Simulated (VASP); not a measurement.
# InP (F-43m) in VASP: single point with PBE

Aim: the single point of InP with PBE.

All numbers are computed with VASP 6.6.1; they aren't measurements. Logs are shortened: lines on timing, memory, paths and dates and some standing lists are left out, and cuts for length are marked.

## 1. The cell of the first run

Symmetry: F-43m, No. 216, cubic system. Conventional cell: a = 5.861 Å, b = 5.861 Å, c = 5.861 Å, α = 90.00°, β = 90.00°, γ = 90.00°. In (site symmetry -43m) has 4 P at 2.54 Å within 3.3 Å. Within 3.3 Å of P (site symmetry -43m) lie 4 In at 2.54 Å.

## 2. Single point, PBE

INCAR

```
SYSTEM = InP
PREC = Accurate ; ENCUT = 500
EDIFF = 1E-6 ; ISMEAR = -1
SIGMA = 0.02 ; LREAL = .False.
LASPH = .True. ; NELM = 120
ALGO = Normal ; ISIF = 2
LWAVE = .False. ; LCHARG = .True.
GGA = PE ; LELF = .True.
LVHAR = .True. ; NBANDS = 86
GGA_COMPAT = .False.
```

KPOINTS

```
Automatic mesh
0
Gamma
  2 2 2
  0 0 0
```

POSCAR

```
InP
1.0
    0.0000000000      5.8610000000      5.8610000000
    5.8610000000      0.0000000000      5.8610000000
    5.8610000000      5.8610000000      0.0000000000
In P
8 8
Direct
    0.0000000000      0.0000000000      0.0000000000
    0.0000000000      0.0000000000      0.5000000000
    0.0000000000      0.5000000000      0.0000000000
    0.0000000000      0.5000000000      0.5000000000
    0.5000000000      0.0000000000      0.0000000000
    0.5000000000      0.0000000000      0.5000000000
    0.5000000000      0.5000000000      0.0000000000
    0.5000000000      0.5000000000      0.5000000000
    0.1250000000      0.1250000000      0.1250000000
    0.1250000000      0.1250000000      0.6250000000
    0.1250000000      0.6250000000      0.1250000000
    0.1250000000      0.6250000000      0.6250000000
    0.6250000000      0.1250000000      0.1250000000
    0.6250000000      0.1250000000      0.6250000000
    0.6250000000      0.6250000000      0.1250000000
    0.6250000000      0.6250000000      0.6250000000
```

Potentials or basis: VASP PAW PBE potentials, release 64 (In_d, P).

Launch:

```console
$ cat potpaw_PBE.64/In_d/POTCAR potpaw_PBE.64/P/POTCAR > POTCAR
$ mpirun -np 1 vasp_std > vasp.out
```

OUTCAR:

```text
SYSTEM = InP
   PREC = Accurate
   ENCUT = 500
   EDIFF = 1E-6
   ISMEAR = -1
   LREAL = .False.
   LASPH = .True.
   NELM = 120
   ISIF = 2
   GGA = PE

 ion  position               nearest neighbor table
   1  0.000  0.000  0.000-  10 2.54  11 2.54  13 2.54   9 2.54
   2  0.000  0.000  0.500-   9 2.54  12 2.54  14 2.54  10 2.54
   3  0.000  0.500  0.000-   9 2.54  12 2.54  15 2.54  11 2.54
   4  0.000  0.500  0.500-  10 2.54  11 2.54  16 2.54  12 2.54
   5  0.500  0.000  0.000-   9 2.54  14 2.54  15 2.54  13 2.54
   6  0.500  0.000  0.500-  10 2.54  13 2.54  16 2.54  14 2.54
[... 8 lines left out ...]
  15  0.625  0.625  0.125-   3 2.54   5 2.54   8 2.54   7 2.54
  16  0.625  0.625  0.625-   4 2.54   6 2.54   7 2.54   8 2.54
[... 6 lines left out ...]
 A1 = (   0.0000000000,   5.8610000000,   5.8610000000)
 A2 = (   5.8610000000,   0.0000000000,   5.8610000000)
 A3 = (   5.8610000000,   5.8610000000,   0.0000000000)

Analysis of symmetry for initial positions (statically):
=====================================================================
 Subroutine PRICEL returns following result:

  LATTYP: Found a face centered cubic cell.
 ALAT       =     5.8610000000

  Lattice vectors:

 A1 = (   0.0000000000,   2.9305000000,   2.9305000000)
 A2 = (   2.9305000000,   0.0000000000,   2.9305000000)
 A3 = (   2.9305000000,   2.9305000000,   0.0000000000)

   8 primitive cells build up your supercell.

 Routine SETGRP: Setting up the symmetry group for a
 face centered cubic supercell.

 Subroutine GETGRP returns: Found 24 space group operations
 (whereof 24 operations were pure point group operations)
 out of a pool of 48 trial point group operations.

The static configuration has the point symmetry T_d .

Analysis of symmetry for dynamics (positions and initial velocities):
=====================================================================
 Subroutine PRICEL returns following result:

  LATTYP: Found a face centered cubic cell.
 ALAT       =     5.8610000000

  Lattice vectors:

 A1 = (   0.0000000000,   2.9305000000,   2.9305000000)
 A2 = (   2.9305000000,   0.0000000000,   2.9305000000)
 A3 = (   2.9305000000,   2.9305000000,   0.0000000000)

   8 primitive cells build up your supercell.

 Routine SETGRP: Setting up the symmetry group for a
 face centered cubic supercell.
[... 82 lines left out ...]
   NELM   =    120;   NELMIN=  2; NELMDL= -5     # of ELM steps
   EDIFF  = 0.1E-05   stopping-criterion for ELM
   LREAL  =      F    real-space projection
   EDIFFG = 0.1E-04   stopping-criterion for IOM
   NSW    =      0    number of steps for IOM
   IBRION =     -1    ionic relax: 0-MD 1-quasi-New 2-CG
   NFREE  =      0    steps in history (QN), initial steepest desc. (CG)
   ISIF   =      2    stress and relaxation
   ISYM   =      2    0-nonsym 1-usesym 2-fastsym
   POTIM  = 0.5000    time-step for ionic-motion
   TEBEG  =    0.0;   TEEND  =   0.0 temperature during run
   PSTRESS=    0.0 pullay stress
   NELECT =     144.0000    total number of electrons
   NUPDOWN=      -1.0000    fix difference up-down
   EMIN   =  10.00;   EMAX   =-10.00  energy-range for DOS
   EFERMI =   0.00;   METHOD = LEGACY
   ISMEAR =    -1;   SIGMA  =   0.02  broadening in eV -4-tet -1-fermi 0-gaus
   EFERMI_NEDOS =   21; number of points for ismear=-14 and -15
   IALGO  =     38    algorithm
   IMIX   =      4    mixing-type and parameters
     AMIX     =   0.40;   BMIX     =  1.00
     AMIX_MAG =   1.60;   BMIX_MAG =  1.00
  volume/ion in A,a.u.               =      25.17       169.83
  Fermi-wavevector in a.u.,A,eV,Ry     =   1.162021  2.195901 18.371846  1.350293
  Thomas-Fermi vector in A             =   2.298587
   LORBIT       =      0    0 simple, 1 ext, 2 COOP (PROOUT), +10 PAW based schemes
   GGA     = PE    functional components
   LHFCALC =     F    Hartree Fock is set to
   AEXX    =    0.0000 exact exchange contribution
   IVDW    =     0    specifies the selected vdW correction
   LEPSILON=     F    determine dielectric tensor
   LRPA    =     F    only Hartree local field effects (RPA)
 non-spin polarized calculation
  energy-cutoff  :      500.00
  volume of cell :      402.67
 maximum number of plane-waves:     10272
   NGX = 31   NGY = 31   NGZ = 31

 number of electron     144.0000071 magnetization

 Free energy of the ion-electron system (eV)
  ---------------------------------------------------
  ext. energy  EPLUGINS =         0.00000000
  ---------------------------------------------------
  free energy    TOTEN  =       -66.17752372 eV

  energy without entropy =      -66.17752371  energy(sigma->0) =      -66.17752372

 E-fermi :   5.5943     XC(G=0):  -9.2627

 val. band max:        5.2339179639   @ k =   0.0000   0.0000   0.0000
 cond. band min:       5.9325864744   @ k =   0.0000   0.0000   0.0000
 fundamental gap:      0.6986685105
 Fermi energy:         5.5942885886

 k-point     1 :       0.0000    0.0000    0.0000
  band No.  band energies     occupation
      1      -9.1824      2.00000
      2      -9.1824      2.00000
      3      -9.1824      2.00000
      4      -9.1165      2.00000
      5      -9.1165      2.00000
      6      -9.1165      2.00000
[... 250 lines left out ...]
     83       9.6008      0.00000
     84       9.6008      0.00000
 [bands above 84 left out]

------------------------ aborting loop because EDIFF is reached ----------------------------------------

  FORCE on cell =-STRESS in cart. coord.  units (eV):
  Direction    XX          YY          ZZ          XY          YZ          ZX
  --------------------------------------------------------------------------------------
  -------------------------------------------------------------------------------------
  Total        8.7521976      8.7521976      8.7521976      0.0000000      0.0000000      0.0000000
  in kB       34.8243113     34.8243113     34.8243113      0.0000000      0.0000000      0.0000000
  external PRESSURE =      34.8243113 kB  Pullay stress =       0.0000000 kB

 VOLUME and BASIS-vectors are now :
 -----------------------------------------------------------------------------
  energy-cutoff  :      500.00
  volume of cell :      402.67
      direct lattice vectors                 reciprocal lattice vectors
     0.000000000  5.861000000  5.861000000    -0.085309674  0.085309674  0.085309674
     5.861000000  0.000000000  5.861000000     0.085309674 -0.085309674  0.085309674
     5.861000000  5.861000000  0.000000000     0.085309674  0.085309674 -0.085309674

 POSITION                                       TOTAL-FORCE (eV/Angst)
 -----------------------------------------------------------------------------------
      0.00000      0.00000      0.00000        -0.000000     -0.000000     -0.000000
      2.93050      2.93050      0.00000        -0.000000     -0.000000     -0.000000
      2.93050      0.00000      2.93050        -0.000000     -0.000000     -0.000000
      5.86100      2.93050      2.93050        -0.000000     -0.000000     -0.000000
      0.00000      2.93050      2.93050        -0.000000     -0.000000     -0.000000
      2.93050      5.86100      2.93050        -0.000000     -0.000000     -0.000000
[... 8 lines left out ...]
      4.39575      4.39575      7.32625         0.000000      0.000000      0.000000
      7.32625      7.32625      7.32625         0.000000      0.000000      0.000000
 -----------------------------------------------------------------------------------
    total drift:                                0.000001      0.000001      0.000000

  FREE ENERGIE OF THE ION-ELECTRON SYSTEM (eV)
  ---------------------------------------------------
  free  energy   TOTEN  =       -66.1775237200 eV

  energy  without entropy=      -66.1775237117  energy(sigma->0) =      -66.17752372
```

stdout:

```text
POSCAR found type information on POSCAR InP
 POSCAR found :  2 types and      16 ions
 scaLAPACK will be used
 LDA part: xc-table for (Slater+PW92), standard interpolation
 POSCAR, INCAR and KPOINTS ok, starting setup
 FFT: planning ... GRIDC
 FFT: planning ... GRID_SOFT
 FFT: planning ... GRID
 WAVECAR not read
 entering main loop
```

Wall time 3.1 min (1 thread of Intel Xeon Platinum 8259CL at 2.50GHz (Skylake/Cascade Lake), shared host); peak memory 0.51 GiB.

Results:

- Free energy: -66.1775 eV
- Pressure: 3.5 GPa
- Band gap on the k mesh: 0.70 eV

Caveat: the k points lie up to 0.46 Å⁻¹ apart; semilocal functionals underestimate gaps, and a narrow one can read as zero; spin-orbit coupling is left out, which moves the levels of the heavy elements. As with any semilocal functional, this PBE gap is likely too small.
